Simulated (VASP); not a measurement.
Set up this calculation in VASP 6.6.1, as the native input.

```yaml
Task: single point
Functional: PBE
Potentials_or_basis: VASP PAW PBE potentials, release 64 (Ge_d)
Cutoff: 520 eV
k_mesh: 3 × 3 × 3
Occupations: gaussian, width 0.1 eV
Spin: no spin polarisation
Dipole_correction: no
Further_INCAR_settings: LREAL = Auto; ALGO = Normal; EDIFF = 1e-07; NBANDS = 246
```

The structure of Ge lies in POSCAR:

```
Ge
1.0
   -5.7596317150     -5.7596317150      5.7596317150
    5.7596317150      5.7596317150      5.7596317150
   -5.7596317150      5.7596317150     -5.7596317150
Ge
32
Direct
    0.0000000000      0.5000000000      0.0000000000
    0.2500000000      0.5000000000      0.7500000000
    0.0000000000      0.7500000000      0.7500000000
    0.5000000000      0.5000000000      0.5000000000
    0.2500000000      0.7500000000      0.5000000000
    0.0000000000      0.0000000000      0.5000000000
    0.7500000000      0.5000000000      0.2500000000
    0.5000000000      0.7500000000      0.2500000000
    0.2500000000      0.0000000000      0.2500000000
    0.0000000000      0.2500000000      0.2500000000
    0.7500000000      0.7500000000      0.0000000000
    0.5000000000      0.0000000000      0.0000000000
    0.2500000000      0.2500000000      0.0000000000
    0.7500000000      0.0000000000      0.7500000000
    0.5000000000      0.2500000000      0.7500000000
    0.7500000000      0.2500000000      0.5000000000
    0.0000000000      0.7500000000      0.0000000000
    0.2500000000      0.7500000000      0.7500000000
    0.0000000000      0.0000000000      0.7500000000
    0.5000000000      0.7500000000      0.5000000000
    0.2500000000      0.0000000000      0.5000000000
    0.0000000000      0.2500000000      0.5000000000
    0.7500000000      0.7500000000      0.2500000000
    0.5000000000      0.0000000000      0.2500000000
    0.2500000000      0.2500000000      0.2500000000
    0.0000000000      0.5000000000      0.2500000000
    0.7500000000      0.0000000000      0.0000000000
    0.5000000000      0.2500000000      0.0000000000
    0.2500000000      0.5000000000      0.0000000000
    0.7500000000      0.2500000000      0.7500000000
    0.5000000000      0.5000000000      0.7500000000
    0.7500000000      0.5000000000      0.5000000000
```

The input as run:

INCAR

```
SYSTEM = Ge
PREC     = Accurate       ! precision mode
ENCUT    = 520            ! plane-wave cutoff, eV
EDIFF    = 1E-7           ! SCF threshold, eV
ISMEAR   = 0              ! smearing method
SIGMA    = 0.1            ! smearing width, eV
LREAL    = Auto         
LASPH    = .TRUE.         ! aspherical terms in the spheres
NELM     = 80             ! most SCF steps
ALGO     = Normal         ! electronic algorithm
ISIF     = 2              ! what is computed and relaxed
LWAVE    = .FALSE.        ! write WAVECAR
LCHARG   = .FALSE.        ! write CHGCAR
GGA      = PE             ! functional
NBANDS   = 246            ! bands
```

KPOINTS

```
regular mesh
0
G
  3 3 3
  0 0 0
```

Potentials or basis: VASP PAW PBE potentials, release 64 (Ge_d).

Run with:

```sh
$ cat potpaw_PBE.64/Ge_d/POTCAR > POTCAR
$ mpirun -np 1 vasp_std > vasp.out
```

Results of the run:

* Pressure: 0.0 GPa
* Band gap on the k mesh: zero (filled and empty bands touch)

Caveat: semilocal functionals underestimate gaps, and a narrow one can read as zero.

It took 24 min on 1 thread of Intel(R) Xeon(R) Platinum 8488C (Sapphire Rapids) (shared host), peak memory 1.2 GiB.
